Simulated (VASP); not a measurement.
Write the native input for VASP 6.6.1 that does the following.

| Quantity | Value |
| --- | --- |
| Task | single point |
| Functional | PBE |
| Potentials or basis | VASP PAW PBE potentials, release 64 (C_h, O_h) |
| Cutoff | 1000 eV |
| k mesh | 2 × 2 × 1 |
| Occupations | gaussian, width 0.02 eV |
| Spin | no spin polarisation |
| Dipole correction | no |
| Further INCAR settings | LREAL = Auto; ALGO = Normal; EDIFF = 1e-06; NBANDS = 57; NELMDL = -8 |

The structure of C19O lies in POSCAR:

```
C19O
1.0
    7.3980000000      0.0000000000      0.0000000000
   -3.6990000000      6.4068560000      0.0000000000
    0.0000000000      0.0000000000     12.0000000000
C O
19 1
Direct
    0.0269257873      0.0264663354      0.0652055833
    0.2496243735      0.1380689686      0.0637591667
    0.0270704851      0.3605489182      0.0684677500
    0.2507436438      0.4734175390      0.0678205000
    0.0287898853      0.6964145909      0.0692418333
    0.2481008750      0.8055242696      0.0680525833
    0.3595313188      0.0280931864      0.0650826667
    0.5834177086      0.1401687505      0.0680554167
    0.3618227066      0.3620006443      0.0652923333
    0.5817183849      0.4720053018      0.0679113333
    0.3604080304      0.6933505295      0.0698589167
    0.5830323690      0.8046670629      0.0701024167
    0.6949395633      0.0284446849      0.0699337500
    0.9148898108      0.1381440444      0.0678336667
    0.6925291560      0.3595011344      0.0691063333
    0.9163541305      0.4712097478      0.0746397500
    0.6929496486      0.6946881591      0.0697763333
    0.9169787745      0.8066234047      0.0679474167
   -0.0550702244      0.4505127008      0.2526688333
    0.0079051700      0.3771731408      0.3131320000
```

One way to write it, as run:

INCAR

```
PREC = Accurate
ENCUT = 1000
EDIFF = 1E-6
ISMEAR = 0
SIGMA = 0.02
LREAL = Auto
LASPH = True
NELM = 120
ALGO = Normal
ISIF = 2
LWAVE = False
LCHARG = False
GGA = PE
NBANDS = 57
GGA_COMPAT = False
NELMDL = -8
```

KPOINTS

```
regular mesh
0
Gamma
  2 2 1
```

Potentials or basis: VASP PAW PBE potentials, release 64 (C_h, O_h).

Command:

```console
$ cat potpaw_PBE.64/C_h/POTCAR potpaw_PBE.64/O_h/POTCAR > POTCAR
$ mpirun -np 1 vasp_std > vasp.out
```

Results of the run:

```json
{
  "Largest force": "2.412 eV/Å",
  "Band gap on the k mesh": "0.21 eV"
}
```

Caveat: the k points lie up to 0.49 Å⁻¹ apart; there is no dipole correction, which matters where the two faces differ.

Wall time 22 min on 1 thread of Intel(R) Xeon(R) Platinum 8259CL CPU @ 2.50GHz (Skylake/Cascade Lake), on a shared host, peak memory 1.5 GiB.
